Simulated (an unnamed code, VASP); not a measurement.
## One calculation of Zr2CO2, two programs

Contents of INCAR:

```
SYSTEM = Zr2CO2
  PREC = Accurate
  ENCUT = 520
  EDIFF = 1E-6
  ISMEAR = 0
  SIGMA = 0.04
  LREAL = .FALSE.
  LASPH = .TRUE.
  NELM = 120
  ALGO = Normal
  ISIF = 2
  LWAVE = .FALSE.
  LCHARG = .TRUE.
  LDIPOL = .TRUE.
  IDIPOL = 3
  DIPOL = 0.5 0.5 0.612
  GGA = PS
  IVDW = 12
  LELF = .TRUE.
  LVHAR = .TRUE.
  LVACPOTAV = .TRUE.
  NBANDS = 28
  GGA_COMPAT = .FALSE.
  NELMDL = -8
```

Contents of KPOINTS:

```
regular mesh
0
G
  12 12 1
  0 0 0
```

File POSCAR:

```
Zr2CO2
1.0
    3.2647955827      0.0000000000      0.0000000000
   -1.6323977914      2.8273959127      0.0000000000
    0.0000000000      0.0000000000     25.9200000000
O Zr C
2 2 1
Direct
    0.0000000000      0.0000000000      0.5233749569
    0.3333333333      0.6666666667      0.7005950761
    0.3333333333      0.6666666667      0.5583579751
    0.0000000000      0.0000000000      0.6651769963
    0.6666666667      0.3333333333      0.6117806582
```

Input for the unnamed code:

```yaml
crystal:
  lattice:
    - [3.2647955827, 0.0, 0.0]
    - [-1.6323977914, 2.8273959127, 0.0]
    - [0.0, 0.0, 25.92]
  atoms:
    - { symbol: O, position: [0.0, 0.0, 0.5233749569] }
    - { symbol: Zr, position: [0.3333333333, 0.6666666667, 0.5583579751] }
    - { symbol: C, position: [0.6666666667, 0.3333333333, 0.6117806582] }
    - { symbol: Zr, position: [0.0, 0.0, 0.6651769963] }
    - { symbol: O, position: [0.3333333333, 0.6666666667, 0.7005950761] }
basis:
  ecutwfc: 420
kpoints:
  mp_grid: { grid: [12, 12, 1] }
hamiltonian:
  xc: pbesol
  dispersion: d3bj
  pseudopotentials: { kind: paw, paw: { folder: soft_1 } }
scf:
  occupations: { method: gaussian, width: 0.04 }
  n_extra_bands: 7
  max_iter: 160
output:
  forces: true
  eigenvalues: true
  write_density: true
  write_potential: true
  elf: true
  volumetric_format: npy
efield:
  axis: 3
  dipole_correction: true
```

Alike in both runs: task single point; functional PBEsol; dispersion D3(BJ); k mesh 12 × 12 × 1; occupations gaussian, width 0.04 eV; no spin polarisation.

|  | VASP | unnamed code |
| --- | --- | --- |
| version | VASP 6.6.1 | unnamed code |
| potentials or method | VASP PAW PBE potentials, release 64 (O, Zr_sv, C), cutoff 520 eV | scalar-relativistic, plane waves, PAW |
| valence electrons in the cell | 40 | 40 |

```csv
,VASP,unnamed code,unnamed code less VASP
gap on the k mesh at the Fermi level (eV),0.92,0.92,+0.001
least direct gap on the mesh (eV),1.85,1.85,+0.003
rms of the force components (eV/Å),0.059,0.049,-0.0096
```

VASP's potentials were made for PBE, not for PBEsol, and the unnamed code warns of the same on its side. The unnamed code's warnings: xc potential rough in thin density.

Time and hardware:

|  | unnamed code | VASP |
| --- | --- | --- |
| wall time | 12 s | not given |
| run on | 2 threads | 1 core |
| processor | AMD EPYC 7R43 (Zen 3) | Intel Xeon Platinum 8375C (Ice Lake) |
| launch command | `dft run input.yaml --threads 2 --pin off --max-ram 5120MiB --backend cpu --events-out ev --progress --plain --runs-dir out` | `mpirun -np 1 vasp_std > vasp.out` |

Each run was timed once on a shared host, so it is rough. A time includes anything else that the run computed. The unnamed code was a development build. These times show the scale of the cost.
